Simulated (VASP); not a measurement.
The system is PtSO, a slab with vacuum.

```xyz
3
Lattice="3.4265 0.0000 0.0000 -1.7132 2.9674 0.0000 0.0000 0.0000 29.1078" Properties=species:S:1:pos:R:3 pbc="T T T"
Pt    0.0000    0.0000    9.0766
O     0.0000    1.9783    9.9953
S     1.7132    0.9891    7.9280
```

This cell differs from its parent crystal: strain +2.5%.

Program: VASP 6.6.1. Alike in all runs: task single point; potentials or basis VASP PAW PBE potentials, release 64 (Pt, O, S); no spin polarisation; cell as given; cutoff (eV) 520.

**Question.** Order these runs on this cell by their band gap on the k mesh, lowest first.
A. level PBE; k mesh 12 × 12 × 1; smearing fermi-dirac 0.02 eV
B. level r2SCAN; k mesh 12 × 12 × 1; smearing gaussian 0.01 eV
C. level HSE06; k mesh 6 × 6 × 1; smearing gaussian 0.01 eV; grid for exact exchange (PRECFOCK) Normal; share of exact exchange 0.25; screening parameter 0.2079 1/Å

**Answer.** A (1.31 eV), B (1.52 eV), C (2.46 eV).

Caveats: spin-orbit coupling is left out, which moves the levels of the heavy elements.

A k mesh can miss the band edges.

Wall times with 3 atoms in the input: PBE single point, 1.7 min on one MPI rank of Intel Xeon 6975P-C (Granite Rapids); r2SCAN single point, 6.3 min on one MPI rank of Intel Xeon 6975P-C (Granite Rapids); HSE06 single point, 63 min on one MPI rank of Intel Xeon 8259CL. Each time covers all that its run computed. The hosts were shared with other jobs.
